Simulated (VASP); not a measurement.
Set up this calculation in VASP 6.6.1, as the native input.

```
Task                   : Born charges and dielectric tensor
Functional             : LDA
Potentials or basis    : VASP PAW LDA potentials, release 64 (Sn_d, S)
Cutoff                 : 350 eV
k mesh                 : 8 × 8 × 4
Occupations            : gaussian, width 0.02 eV
Spin                   : no spin polarisation
Further INCAR settings : ALGO = Fast; EDIFF = 1e-08; IBRION = 8; NSW = 1
```

The structure of SnS lies in POSCAR:

```
SnS
1.0
    4.0075700000     -0.0004700000      0.0118600000
    0.0001500000      4.0087600000      0.0107600000
    0.1548600000      1.5361700000     10.7894600000
Sn S
2 2
Direct
    0.2554600000      0.3012000000      0.3668600000
    0.7445400000      0.6988000000      0.6331400000
    0.2453700000      0.2102700000      0.6022000000
    0.7546300000      0.7897300000      0.3978000000
```

One way to write it, as run:

INCAR

```
SYSTEM = SnS
ALGO = Fast
EDIFF = 1E-8
ENCUT = 350
IBRION = 8
ISIF = 2
ISMEAR = 0
LASPH = .True.
LCHARG = .False.
LEPSILON = .True.
LREAL = .False.
LWAVE = .False.
NELM = 80
NSW = 1
PREC = Accurate
SIGMA = 0.02
```

KPOINTS

```
k-points
0
Gamma
  8 8 4
  0 0 0
```

Potentials or basis: VASP PAW LDA potentials, release 64 (Sn_d, S).

Launch:

```sh
$ cat potpaw_LDA.64/Sn_d/POTCAR potpaw_LDA.64/S/POTCAR > POTCAR
$ mpirun -np 1 vasp_std > vasp.out
```

It gave:

```json
{
 "Band gap on the k mesh": "1.09 eV (least direct gap 1.23 eV)",
 "Electronic dielectric tensor (diagonal)": "11.87, 11.87, 2.02",
 "Born charges (mean of the diagonal)": "Sn +3.45; S -3.45 e",
 "Highest phonon frequency at Γ, LO-TO splitting left out": "299 cm⁻¹",
 "Most unstable mode": "35i cm⁻¹"
}
```

Caveat: some modes are imaginary; spin-orbit coupling is left out, which moves the levels of the heavy elements.

It took 35 min on 1 thread of Intel(R) Xeon(R) 6975P-C (Granite Rapids) (shared host), peak memory 0.88 GiB.
